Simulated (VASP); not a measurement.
Wanted: the native input for a VASP 6.6.1 run.

```yaml
Task: single point
Functional: PBEsol
Potentials_or_basis: VASP PAW PBE potentials, release 64 (Si, C)
Cutoff: 520 eV
k_mesh: 1 × 1 × 1
Occupations: fermi-dirac, width 0.05 eV
Spin: no spin polarisation
Dipole_correction: no
Further_INCAR_settings: LREAL = Auto; ALGO = Normal; EDIFF = 1e-06; NBANDS = 246
```

The structure of Si49C47 (a cell with a defect) lies in POSCAR:

```
Si49C47
1.0
    9.2342040000      0.0000000000      0.0000000000
    0.0000000000     10.6627400000      0.0000000000
    0.0000000000      0.0000000000     10.0759470000
Si C
49 47
Direct
    0.0001360000      0.0026400000      0.5003050000
    0.3310290000      0.9959800000      0.4999850000
    0.1673930000      0.2501950000      0.4997130000
    0.0003840000      0.4997420000      0.4997290000
    0.6693820000      0.9960790000      0.5000090000
    0.5001000000      0.2260550000      0.5094220000
    0.3115300000      0.5123360000      0.5095310000
    0.1634990000      0.7532530000      0.5001210000
    0.8330560000      0.2503940000      0.4997600000
    0.6886140000      0.5123600000      0.5094920000
    0.5001910000      0.7499520000      0.4998550000
    0.8368190000      0.7531810000      0.5001190000
    0.9999710000      0.1675570000      0.2505100000
    0.3337150000      0.1658380000      0.2495270000
    0.1669290000      0.4174830000      0.2495030000
    0.0000150000      0.6668520000      0.2501620000
    0.6663060000      0.1659090000      0.2494860000
    0.4999080000      0.4169080000      0.2229160000
    0.3323060000      0.6670540000      0.2494490000
    0.1658290000      0.9171010000      0.2503830000
    0.8330910000      0.4175630000      0.2496100000
    0.6676510000      0.6670480000      0.2495110000
    0.5000110000      0.9162810000      0.2503560000
    0.8341700000      0.9170680000      0.2503660000
    0.1669550000      0.0836480000      0.7503280000
    0.0000040000      0.3337000000      0.7501580000
    0.4999640000      0.0792920000      0.7528650000
    0.3326060000      0.3330980000      0.7500130000
    0.1633480000      0.5854810000      0.7530460000
    0.9999610000      0.8350820000      0.7507380000
    0.8329900000      0.0836920000      0.7503460000
    0.6672700000      0.3331570000      0.7500160000
    0.4999570000      0.5842450000      0.7502640000
    0.3328100000      0.8327270000      0.7504940000
    0.8365320000      0.5854150000      0.7530650000
    0.6671080000      0.8327230000      0.7505020000
    0.5000640000      0.4161550000      0.4380520000
    0.9999790000      0.0011340000      0.0002650000
    0.3328810000      0.9988470000      0.0007130000
    0.1669240000      0.2503520000      0.0003180000
    0.9999550000      0.5004690000      0.0011540000
    0.6670400000      0.9988820000      0.0007280000
    0.4999400000      0.2470680000      0.9954370000
    0.3306600000      0.5017150000      0.9954230000
    0.1656640000      0.7509280000      0.0007390000
    0.8330120000      0.2503890000      0.0003320000
    0.6692200000      0.5016470000      0.9954690000
    0.4999540000      0.7496780000      0.0004060000
    0.8342830000      0.7509340000      0.0007260000
    0.0000210000      0.0010830000      0.1874750000
    0.3330690000      0.9991710000      0.1877040000
    0.1671530000      0.2503980000      0.1880360000
    0.0000010000      0.5002750000      0.1877320000
    0.6670310000      0.9991950000      0.1877180000
    0.5000610000      0.2457670000      0.1805270000
    0.3292820000      0.5025330000      0.1802690000
    0.1660020000      0.7508330000      0.1875960000
    0.8329030000      0.2504650000      0.1880650000
    0.6707510000      0.5024410000      0.1804340000
    0.5000300000      0.7496260000      0.1880510000
    0.8340710000      0.7507930000      0.1875820000
    0.9998910000      0.0013270000      0.6877730000
    0.3326780000      0.9988420000      0.6875570000
    0.1666170000      0.2501900000      0.6870490000
    0.9999780000      0.5002510000      0.6873350000
    0.6671730000      0.9988590000      0.6875710000
    0.4998880000      0.2454570000      0.6942070000
    0.3292010000      0.5024010000      0.6942290000
    0.1654670000      0.7509930000      0.6876550000
    0.8331990000      0.2502540000      0.6870830000
    0.6705420000      0.5024450000      0.6942430000
    0.4999080000      0.7500480000      0.6871820000
    0.8343280000      0.7509400000      0.6876650000
    0.0000260000      0.1683620000      0.4381420000
    0.3297410000      0.1599610000      0.4378250000
    0.1623660000      0.4166430000      0.4374660000
    0.0002340000      0.6662200000      0.4382110000
    0.6706010000      0.1602190000      0.4378020000
    0.3290120000      0.6731110000      0.4378420000
    0.1634570000      0.9173610000      0.4380320000
    0.8380760000      0.4170230000      0.4376930000
    0.6711520000      0.6731370000      0.4378520000
    0.5001790000      0.9160310000      0.4383070000
    0.8367760000      0.9172500000      0.4380340000
    0.1671080000      0.0837090000      0.9383630000
    0.9999680000      0.3336850000      0.9384330000
    0.4999620000      0.0795590000      0.9383780000
    0.3330530000      0.3333770000      0.9373270000
    0.1635750000      0.5853740000      0.9383470000
    0.9999780000      0.8349360000      0.9383800000
    0.8328460000      0.0837420000      0.9383950000
    0.6668730000      0.3333620000      0.9373270000
    0.4999850000      0.5837810000      0.9373470000
    0.3329920000      0.8325550000      0.9383950000
    0.8363160000      0.5853280000      0.9383290000
    0.6669530000      0.8325870000      0.9384140000
```

One way to write it, as run:

INCAR

```
  PREC = Accurate
  ENCUT = 520
  EDIFF = 1E-6
  ISMEAR = -1
  SIGMA = 0.05
  LREAL = Auto
  LASPH = True
  NELM = 120
  ALGO = Normal
  ISIF = 2
  LWAVE = False
  LCHARG = False
  GGA = PS
  NBANDS = 246
  GGA_COMPAT = False
```

KPOINTS

```
Automatic mesh
0
Gamma
  1 1 1
```

Potentials or basis: VASP PAW PBE potentials, release 64 (Si, C).

Launch:

```sh
$ cat potpaw_PBE.64/Si/POTCAR potpaw_PBE.64/C/POTCAR > POTCAR
$ mpirun -np 1 vasp_gam > vasp.out
```

It gave:

```yaml
Pressure: 3.9 GPa
Largest_force: 0.198 eV/Å
Band_gap_on_the_k_mesh: 1.54 eV
```

Caveat: the k points lie up to 0.68 Å⁻¹ apart; the PAW data sets were made with another functional, which shifts forces and pressure a little.

Run time: 9.6 min on 1 thread of Oxide Virtual Turin-like Processor (shared host), peak memory 0.78 GiB.
